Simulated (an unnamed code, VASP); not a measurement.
# AlN in VASP and in the unnamed code

INCAR

```
PREC = Accurate ; ENCUT = 520
EDIFF = 1E-6 ; ISMEAR = 0
SIGMA = 0.02 ; LREAL = False
LASPH = True ; NELM = 120
ALGO = Normal ; ISIF = 2
LWAVE = False ; LCHARG = True
LDIPOL = True ; IDIPOL = 3
DIPOL = 0.5 0.5 0.500 ; GGA = PE
LELF = True ; LVHAR = True
LVACPOTAV = True ; NBANDS = 11
GGA_COMPAT = False ; NELMDL = -8
```

File KPOINTS:

```
regular mesh
0
Gamma
  9 9 1
```

File POSCAR:

```
AlN
1.0
    3.1320000000      0.0000000000      0.0000000000
   -1.5660000000      2.7123915646      0.0000000000
    0.0000000000      0.0000000000     28.0000000000
Al N
1 1
Direct
    0.3333333333      0.6666666667      0.5101964286
    0.6666666667      0.3333333333      0.4898035714
```

Input for the unnamed code:

```yaml
crystal:
  lattice:
    - [3.132, 0.0, 0.0]
    - [-1.566, 2.7123915646, 0.0]
    - [0.0, 0.0, 28.0]
  atoms:
    - { symbol: Al, position: [0.3333333333, 0.6666666667, 0.5101964286] }
    - { symbol: "N", position: [0.6666666667, 0.3333333333, 0.4898035714] }
  periodic: [true, true, false]
basis:
  ecutwfc: 420
kpoints:
  mp_grid: { grid: [9, 9, 1] }
hamiltonian:
  xc: pbe
  pseudopotentials: { kind: paw, paw: { folder: soft_1 } }
scf:
  occupations: { method: gaussian, width: 0.02 }
output:
  forces: true
  stress: true
  eigenvalues: true
```

Alike in both runs: task single point; functional PBE; k mesh 9 × 9 × 1; occupations gaussian, width 0.02 eV; no spin polarisation.

|  | VASP | unnamed code |
| --- | --- | --- |
| version | VASP 6.6.1 | unnamed code |
| potentials or method | VASP PAW PBE potentials, release 64 (Al, N), cutoff 520 eV | scalar-relativistic, plane waves, PAW |
| valence electrons in the cell | 8 | 8 |

|  | VASP | unnamed code | unnamed code less VASP |
| --- | --- | --- | --- |
| gap on the k mesh at the Fermi level (eV) | 1.60 | 1.60 | +0.003 |
| least direct gap on the mesh (eV) | 1.60 | 1.60 | +0.003 |
| rms of the force components (eV/Å) | 1.977 | 1.970 | -0.0064 |

Atom by atom the forces differ by 0.006 eV/Å (rms over components).

Run times:

- unnamed code: 4.8 s of wall time on 1 thread of an Arm Neoverse V2, started by `dft run input.yaml --threads 1 --pin off --max-ram 3072MiB --backend cpu --events-out ev --progress --plain --runs-dir out`.

Each time is that of a single run on a host shared with other jobs, which can slow it. A time includes anything else that the run computed. The unnamed code was a development build. These times show the scale of the cost.
